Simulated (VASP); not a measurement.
A run of VASP 6.6.1 is set up as follows.

INCAR

```
SYSTEM = Al
PREC = Accurate
ENCUT = 520
EDIFF = 1E-6
ISMEAR = 0
SIGMA = 0.1
LREAL = Auto
LASPH = .TRUE.
NELM = 60
ALGO = Normal
ISIF = 2
LWAVE = .FALSE.
LCHARG = .FALSE.
GGA = PE
NBANDS = 62
```

File KPOINTS:

```
Automatic mesh
0
G
  2 2 1
  0 0 0
```

File POSCAR:

```
Al
1.0
    8.5913470000      0.0000000000      0.0000000000
    0.0000000000      8.5913470000      0.0000000000
    0.0000000000      0.0000000000     17.0500000000
Al
28
Direct
    0.0000000000      0.0000000000      0.0586510264
    0.3333332945      0.0000000000      0.0586510264
    0.6666667055      0.0000000000      0.0586510264
    0.0000000000      0.3333332945      0.0586510264
    0.3333332945      0.3333332945      0.0586510264
    0.6666667055      0.3333332945      0.0586510264
    0.0000000000      0.6666667055      0.0586510264
    0.3333332945      0.6666667055      0.0586510264
    0.6666667055      0.6666667055      0.0586510264
    0.1671189628      0.1667787368      0.1927250440
    0.5011351538      0.1666900429      0.1795114370
    0.8323115106      0.1667288028      0.1794400587
    0.1668105129      0.5010876641      0.1794943109
    0.5012722685      0.5011098958      0.1770354839
    0.8324522336      0.5011016317      0.1770930792
    0.1668489237      0.8322769410      0.1794739003
    0.5012600469      0.8323321128      0.1770599413
    0.8324408268      0.8323166321      0.1770947801
   -0.0178334084     -0.0181267268      0.3027821114
    0.3528241846     -0.0189077452      0.3032750733
    0.6674414385      0.0005355388      0.3010683284
   -0.0180425724      0.3519155960      0.3029061584
    0.3530261320      0.3526924241      0.3034058065
    0.6674296824      0.3321384877      0.3010582405
   -0.0004737325      0.6668832024      0.3011159531
    0.3313133552      0.6668726103      0.3010757185
    0.6660113950      0.6664829159      0.2969930205
    1.1676176041      0.1669342421      0.3854658065
```

Potentials or basis: VASP PAW PBE potentials, release 64 (Al).

Launch:

```sh
$ cat potpaw_PBE.64/Al/POTCAR > POTCAR
$ mpirun -np 1 vasp_std > vasp.out
```

Question: Estimate the band gap on the k mesh.

Answer: Zero (bands 42 and 43 overlap by 0.21 eV).

Question: Predict the largest force.

Answer: 0.191 eV/Å.

Forces on the atoms (eV/Å):
```
Al   0.131  0.131 -0.007
Al  -0.130  0.131 -0.008
Al  -0.001  0.049 -0.012
Al   0.131 -0.131 -0.007
Al  -0.135 -0.135 -0.010
Al   0.004 -0.053 -0.015
Al   0.050 -0.001 -0.011
Al  -0.051  0.004 -0.015
Al   0.006  0.004  0.013
Al   0.005  0.004  0.021
Al   0.003  0.002 -0.003
Al   0.002  0.001 -0.008
Al   0.000  0.001 -0.003
Al  -0.009 -0.005  0.003
Al  -0.003 -0.004 -0.002
Al  -0.002 -0.002 -0.005
Al  -0.008  0.000  0.003
Al  -0.003  0.000 -0.001
Al  -0.004 -0.007  0.014
Al   0.005 -0.003  0.008
Al  -0.001 -0.002  0.007
Al  -0.003  0.007  0.017
Al   0.006  0.006  0.006
Al  -0.001  0.000  0.007
Al   0.009  0.000  0.007
Al   0.004  0.002  0.008
Al   0.001 -0.001  0.006
Al  -0.004  0.001 -0.012
```

Caveat: the k points lie up to 0.37 Å⁻¹ apart; there is no dipole correction, which matters where the two faces differ.

Cost: the PBE single point behind this (28 atoms in its input) needed 9.7 min (wall time) on one MPI rank of Intel Xeon Platinum 8488C (Sapphire Rapids). The host was shared, so the time is rough.
